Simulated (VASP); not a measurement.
GaMo, 4 atoms in the cell. It takes space group P6_3/mmc (No. 194, hexagonal). Conventional cell: a = 3.882 Å, b = 3.882 Å, c = 5.225 Å, α = 90.00°, β = 90.00°, γ = 120.00°. Within 3.4 Å of Ga (site symmetry -3m) lie 6 Mo at 2.59 Å and 2 Ga at 2.61 Å. Mo (site symmetry -6m2) has 6 Ga at 2.59 Å and 6 Mo at 3.44 Å within 3.5 Å. The cell was generated, and may not be a known phase.

| Quantity | Value |
| --- | --- |
| Program | VASP 6.6.1 |
| Task | single point |
| Functional | PBE |
| Potentials or basis | VASP PAW PBE potentials, release 64 (Ga_d, Mo_sv) |
| Cutoff | 520 eV |
| k mesh | 6 × 6 × 4 |
| Occupations | gaussian, width 0.2 eV |
| Spin | no spin polarisation |
| Dipole correction | no |
| Further INCAR settings | ALGO = Fast; EDIFF = 1e-06; NBANDS = 35 |

Potentials or basis: VASP PAW PBE potentials, release 64 (Ga_d, Mo_sv).

Launch:

```console
$ cat potpaw_PBE.64/Ga_d/POTCAR potpaw_PBE.64/Mo_sv/POTCAR > POTCAR
$ mpirun -np 1 vasp_std > vasp.out
```

Hardware: 1 thread of Intel(R) Xeon(R) 6975P-C (Granite Rapids), on a shared host.

How long does it take, and how much memory?

Run time: 32 s on 1 thread of Intel(R) Xeon(R) 6975P-C (Granite Rapids), on a shared host, peak memory 0.2 GiB. Counts: scf iterations 16, k points 21.
